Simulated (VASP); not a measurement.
# WS2 in VASP: further runs, part 2 of 2

VASP 6.6.1. The steps go on from the part before.

**4. Single point, PBE**

The input, INCAR:

```
SYSTEM = WS2
PREC = Accurate ; ENCUT = 520
EDIFF = 1E-6 ; ISMEAR = 0
SIGMA = 0.02 ; LREAL = .False.
LASPH = .True. ; NELM = 100
ALGO = Normal ; ISIF = 2
LWAVE = .False. ; LCHARG = .False.
GGA = PE ; NBANDS = 20
```

The input, KPOINTS:

```
regular mesh
0
Gamma
  12 12 2
  0 0 0
```

The input, POSCAR:

```
WS2
1.0
    3.1885197112      0.0000000000      0.0000000000
   -1.5942598556      2.7613390704      0.0000000000
    0.0000000000      0.0000000000     16.9506691894
W S
1 2
Direct
    0.3333333333      0.6666666667      0.0000000000
    0.6666666667      0.3333333333      0.9073236551
    0.6666666667      0.3333333333      0.0926763449
```

Potentials or basis: VASP PAW PBE potentials, release 64 (W_sv, S).

Run with:

```console
$ cat potpaw_PBE.64/W_sv/POTCAR potpaw_PBE.64/S/POTCAR > POTCAR
$ mpirun -np 1 vasp_std > vasp.out
```

OUTCAR:

```text
SYSTEM = WS2
   PREC = Accurate
   ENCUT = 520
   EDIFF = 1E-6
   ISMEAR = 0
   LREAL = .False.
   LASPH = .True.
   NELM = 100
   ISIF = 2
   GGA = PE

 ion  position               nearest neighbor table
   1  0.333  0.667  0.000-   2 2.42   3 2.42   2 2.42   3 2.42   2 2.42   3 2.42
   2  0.667  0.333  0.907-   1 2.42   1 2.42   1 2.42
   3  0.667  0.333  0.093-   1 2.42   1 2.42   1 2.42

  LATTYP: Found a hexagonal cell.
 ALAT       =     3.1885197112
 C/A-ratio  =     5.3161563122

  Lattice vectors:

 A1 = (   3.1885197112,   0.0000000000,   0.0000000000)
 A2 = (  -1.5942598556,   2.7613390704,   0.0000000000)
 A3 = (   0.0000000000,   0.0000000000,  16.9506691894)

Analysis of symmetry for initial positions (statically):
=====================================================================
 Subroutine PRICEL returns:
 Original cell was already a primitive cell.

 Routine SETGRP: Setting up the symmetry group for a
 hexagonal supercell.

 Subroutine GETGRP returns: Found 12 space group operations
 (whereof 12 operations were pure point group operations)
 out of a pool of 24 trial point group operations.

The static configuration has the point symmetry D_3h.

Analysis of symmetry for dynamics (positions and initial velocities):
=====================================================================
 Subroutine PRICEL returns:
 Original cell was already a primitive cell.

 Routine SETGRP: Setting up the symmetry group for a
 hexagonal supercell.

 Subroutine GETGRP returns: Found 12 space group operations
 (whereof 12 operations were pure point group operations)
 out of a pool of 24 trial point group operations.

The dynamic configuration has the point symmetry D_3h.

 Subroutine INISYM returns: Found 12 space group operations
 (whereof 12 operations are pure point group operations),
[... 107 lines left out ...]
   TEBEG  =    0.0;   TEEND  =   0.0 temperature during run
   PSTRESS=    0.0 pullay stress
   NELECT =      26.0000    total number of electrons
   NUPDOWN=      -1.0000    fix difference up-down
   EMIN   =  10.00;   EMAX   =-10.00  energy-range for DOS
   EFERMI =   0.00;   METHOD = LEGACY
   ISMEAR =     0;   SIGMA  =   0.02  broadening in eV -4-tet -1-fermi 0-gaus
   EFERMI_NEDOS =   21; number of points for ismear=-14 and -15
   IALGO  =     38    algorithm
   IMIX   =      4    mixing-type and parameters
     AMIX     =   0.40;   BMIX     =  1.00
     AMIX_MAG =   1.60;   BMIX_MAG =  1.00
  volume/ion in A,a.u.               =      49.75       335.72
  Fermi-wavevector in a.u.,A,eV,Ry     =   0.914325  1.727824 11.374344  0.835991
  Thomas-Fermi vector in A             =   2.038939
   LORBIT       =      0    0 simple, 1 ext, 2 COOP (PROOUT), +10 PAW based schemes
   GGA     = PE    functional components
   LHFCALC =     F    Hartree Fock is set to
   AEXX    =    0.0000 exact exchange contribution
   IVDW    =     0    specifies the selected vdW correction
   LEPSILON=     F    determine dielectric tensor
   LRPA    =     F    only Hartree local field effects (RPA)
 non-spin polarized calculation
 Gauss-broadening in eV      SIGMA  =   0.02
  energy-cutoff  :      520.00
  volume of cell :      149.24
 maximum number of plane-waves:      4056
 NGX is ok and might be reduce to    24
   NGX = 11   NGY = 11   NGZ = 63

 number of electron      26.0000002 magnetization

 Free energy of the ion-electron system (eV)
  ---------------------------------------------------
  ext. energy  EPLUGINS =         0.00000000
  ---------------------------------------------------
  free energy    TOTEN  =       -23.67476370 eV

  energy without entropy =      -23.67476370  energy(sigma->0) =      -23.67476370

 E-fermi :  -1.0991     XC(G=0):  -4.5448

 val. band max:       -1.2164087782   @ k =   0.3333   0.3333   0.5000
 cond. band min:       0.5921073987   @ k =   0.3333   0.3333   0.0000
 fundamental gap:      1.8085161769
 Fermi energy:        -1.0990708617

 k-point     1 :       0.0000    0.0000    0.0000
  band No.  band energies     occupation
      1     -75.2605      2.00000
      2     -39.4879      2.00000
      3     -39.3447      2.00000
      4     -39.3447      2.00000
      5     -15.9307      2.00000
      6     -14.3167      2.00000
[... 541 lines left out ...]
     19       5.9339      0.00000
     20       6.0844      0.00000

 [... further k-points ...]
[... 5 lines left out ...]
  --------------------------------------------------------------------------------------
  -------------------------------------------------------------------------------------
  Total       -0.0470932     -0.0470932     -0.0257878      0.0000000      0.0000000      0.0000000
  in kB       -0.5055609     -0.5055609     -0.2768403      0.0000000      0.0000000      0.0000000
  external PRESSURE =      -0.4293207 kB  Pullay stress =       0.0000000 kB

 VOLUME and BASIS-vectors are now :
 -----------------------------------------------------------------------------
  energy-cutoff  :      520.00
  volume of cell :      149.24
      direct lattice vectors                 reciprocal lattice vectors
     3.188519711  0.000000000  0.000000000     0.313625159  0.181071570  0.000000000
    -1.594259856  2.761339070  0.000000000     0.000000000  0.362143139  0.000000000
     0.000000000  0.000000000 16.950669189     0.000000000  0.000000000  0.058994721

 POSITION                                       TOTAL-FORCE (eV/Angst)
 -----------------------------------------------------------------------------------
     -0.00000      1.84089      0.00000        -0.000000     -0.000000      0.000000
      1.59426      0.92045     15.37974         0.000000      0.000000     -0.000798
      1.59426      0.92045      1.57093         0.000000      0.000000      0.000798
 -----------------------------------------------------------------------------------
    total drift:                               -0.000000      0.000000     -0.000000

  FREE ENERGIE OF THE ION-ELECTRON SYSTEM (eV)
  ---------------------------------------------------
  free  energy   TOTEN  =       -23.6747636982 eV

  energy  without entropy=      -23.6747636982  energy(sigma->0) =      -23.67476370
```

Wall time 1.8 min (1 thread of Intel Xeon 6975P-C (Granite Rapids), shared host); peak memory 0.3 GiB.

What came out:

* Free energy: -23.6748 eV
* Band gap on the k mesh: 1.81 eV, direct

Levels at points of the mesh, in eV from the valence-band top:
```
           k point  band 10  band 11  band 12  band 13  band 14  band 15  band 16  band 17
(0.00, 0.00, 0.00)    -2.11    -1.62    -1.62    -0.04     2.87     2.87     3.02     3.02
(0.50, 0.00, 0.00)    -3.39    -2.14    -1.28    -0.92     2.83     3.28     4.04     4.69
(0.00, 0.00, 0.50)    -2.11    -1.62    -1.62    -0.04     2.87     2.87     3.02     3.02
(0.50, 0.00, 0.50)    -3.39    -2.14    -1.28    -0.92     2.83     3.28     4.04     4.69
```

Caveat: spin-orbit coupling is left out, which moves the levels of the heavy elements.

**5. Relaxation of cell and atoms, PBE**

This run uses another cell than the first one, of 49.59 Å³/atom, 0.997 times its volume.

The input, INCAR:

```
SYSTEM = WS2
ALGO = Normal
EDIFF = 1E-6
EDIFFG = -0.005
ENCUT = 600
GGA = PE
IBRION = 2
ISIF = 3
ISMEAR = 0
LASPH = .TRUE.
LCHARG = .FALSE.
LREAL = .FALSE.
LWAVE = .FALSE.
NELM = 80
NSW = 100
PREC = Accurate
SIGMA = 0.02
```

The input, KPOINTS:

```
k-points
0
G
  12 12 2
  0 0 0
```

The input, POSCAR:

```
WS2
1.0
    3.1835163552      0.0000000000      0.0000000000
   -1.5917581776      2.7570060369      0.0000000000
    0.0000000000      0.0000000000     16.9505778900
W S
1 2
Direct
    0.3333333300      0.6666666700      0.0000000000
    0.6666666700      0.3333333300      0.9079994900
    0.6666666700      0.3333333300      0.0920005100
```

Run with:

```console
$ cat potpaw_PBE.64/W_sv/POTCAR potpaw_PBE.64/S/POTCAR > POTCAR
$ mpirun -np 1 vasp_std > vasp.out
```

It took 10 min on 1 thread of Intel Xeon 6975P-C (Granite Rapids), shared host; peak memory 0.41 GiB.

Results (log left out):

```
Free energy                            : -23.6755 eV
Relaxed cell                           : a = 3.187 Å, b = 3.187 Å, c = 17.028 Å, α = 90.00°, β = 90.00°, γ = 120.00°
Space group after relaxing (to 0.05 Å) : P-6m2 (No. 187)
Energy gained by relaxing              : 1.2 meV/atom
Ionic steps                            : 12
Largest force after relaxing           : 0.004 eV/Å
Band gap on the k mesh                 : 1.81 eV, direct
```

Forces on the atoms (eV/Å):
```
W    0.000  0.000  0.000
S    0.000  0.000 -0.004
S    0.000  0.000  0.004
```

Step by step:
```tsv
step	energy change (eV)	largest force (eV/Å)	pressure (GPa)	volume (Å³)
1	0.0000	0.2621	0.59	148.77
2	0.0136	0.5120	-1.34	152.74
3	-0.0035	0.0128	-0.03	149.99
4	-0.0035	0.0180	-0.04	149.96
5	-0.0026	0.1376	0.28	149.37
6	-0.0034	0.0223	-0.01	149.94
7	-0.0035	0.0079	0.02	149.79
8	-0.0035	0.0074	0.02	149.79
9	-0.0035	0.0126	-0.03	149.90
10	-0.0035	0.0005	-0.02	149.83
11	-0.0035	0.0028	-0.01	149.81
12	-0.0035	0.0041	0.00	149.81
```

Final structure:
```
W S
1.0
     3.18727    0.00000    0.00000
    -1.59363    2.76025    0.00000
     0.00000    0.00000   17.02796
W S
1 2
Direct
  0.33333 0.66667 0.00000
  0.66667 0.33333 0.90773
  0.66667 0.33333 0.09227
```

Levels at points of the mesh, in eV from the valence-band top:
```
           k point  band 11  band 12  band 13  band 14  band 15  band 16
(0.00, 0.00, 0.00)    -1.62    -1.62    -0.05     2.87     2.87     3.02
(0.50, 0.00, 0.00)    -2.14    -1.28    -0.93     2.84     3.28     4.04
(0.00, 0.00, 0.50)    -1.62    -1.62    -0.05     2.87     2.87     3.02
(0.50, 0.00, 0.50)    -2.14    -1.28    -0.93     2.84     3.28     4.04
```

Caveat: spin-orbit coupling is left out, which moves the levels of the heavy elements.
